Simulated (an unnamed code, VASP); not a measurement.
# BP in VASP and in the unnamed code

```
B P
1.0
    -0.01130    2.25442    2.25442
     2.25442   -0.01130    2.25442
     2.25442    2.25442   -0.01130
B P
1 1
Direct
  0.00023 0.00023 0.00023
  0.74977 0.74977 0.74977
```

Change from the starting cell: equal xy, yz and zx engineering shears of -0.5 %.

Alike in both runs: functional PBEsol; k mesh 8 × 8 × 8; no spin polarisation.

The unnamed code relaxed the structure, and its values are those at the end. VASP's run is a single point on that final structure, the one shown.

```csv
,VASP,unnamed code
version,VASP 6.6.1,unnamed code
potentials or method,"VASP PAW PBE potentials, release 64 (B, P), cutoff 500 eV","all-electron LAPW, scalar-relativistic"
occupations,"gaussian, width 0.01 eV",fixed
```

```tsv
	VASP	unnamed code	unnamed code less VASP
gap on the k mesh at the Fermi level (eV)	1.10	1.11	+0.007
pressure (GPa)	0.1	0.0	-0.17
```

VASP's potentials were made for PBE, not for PBEsol. The unnamed code ran all-electron here, and VASP with PAW potentials.

Time and hardware:

- unnamed code: 17 s of wall time on 1 thread of an Intel Xeon Platinum 8488C (Sapphire Rapids), started by `dft run input.yaml --threads 1 --pin off --max-ram 3072MiB --backend cpu --events-out ev --progress --plain --runs-dir out`.

Each run was timed once on a host shared with other jobs, which can slow it. The unnamed code's time covers its whole relaxation, of 3 steps. The unnamed code was a development build. These times show the scale of the cost.
